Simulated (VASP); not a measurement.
Write the native input for VASP 6.6.1 that does the following.

| Item | Value |
| --- | --- |
| Task | single point |
| Functional | PBE |
| Potentials or basis | VASP PAW PBE potentials, release 64 (Mn_pv, B) |
| Cutoff | 520 eV |
| k mesh | 12 × 12 × 12 |
| Occupations | gaussian, width 0.1 eV |
| Spin | no spin polarisation |
| Dipole correction | no |
| Further INCAR settings | ALGO = Normal; EDIFF = 1e-07; NBANDS = 24 |

The structure of MnB6 lies in POSCAR:

```
MnB6
1.0
    4.6026810057      0.0000000000      0.0000000000
   -2.3013405029      3.9860386765      0.0000000000
    0.0000000000      0.0000000000      2.7444670103
Mn B
1 6
Direct
    0.0000000000      0.0000000000      0.0000000000
    0.8521677895      0.5777814439      0.5000000000
    0.4222185561      0.2743863455      0.5000000000
    0.7256136545      0.1478322105      0.5000000000
    0.1478322105      0.4222185561      0.5000000000
    0.5777814439      0.7256136545      0.5000000000
    0.2743863455      0.8521677895      0.5000000000
```

The cell was built from a structure type or drawn by symmetry, and may not be a known phase.

One way to write it, as run:

INCAR

```
PREC     = Accurate       # precision mode
ENCUT    = 520            # plane-wave cutoff, eV
EDIFF    = 1E-7           # SCF threshold, eV
ISMEAR   = 0              # smearing method
SIGMA    = 0.1            # smearing width, eV
LREAL    = F              # projectors in reciprocal space
LASPH    = T              # aspherical terms in the spheres
NELM     = 100            # most SCF steps
ALGO     = Normal         # electronic algorithm
ISIF     = 2              # what is computed and relaxed
LWAVE    = F              # write WAVECAR
LCHARG   = T              # write CHGCAR
GGA      = PE             # functional
LELF     = T              # ELF
LVHAR    = T            
NBANDS   = 24             # bands
```

KPOINTS

```
regular mesh
0
Gamma
  12 12 12
```

Potentials or basis: VASP PAW PBE potentials, release 64 (Mn_pv, B).

Command:

```console
$ cat potpaw_PBE.64/Mn_pv/POTCAR potpaw_PBE.64/B/POTCAR > POTCAR
$ mpirun -np 1 vasp_std > vasp.out
```

Results of the run:

The pressure is 0.1 GPa. The largest force is 0.015 eV/Å and the band gap on the k mesh is zero (an odd number of electrons rules out a gap without spin polarisation).

Caveat: the run has no spin polarisation.

Wall time 2.9 min on 1 thread of AMD EPYC 9R45 96-Core Processor (Zen 5) (shared host), peak memory 0.27 GiB.
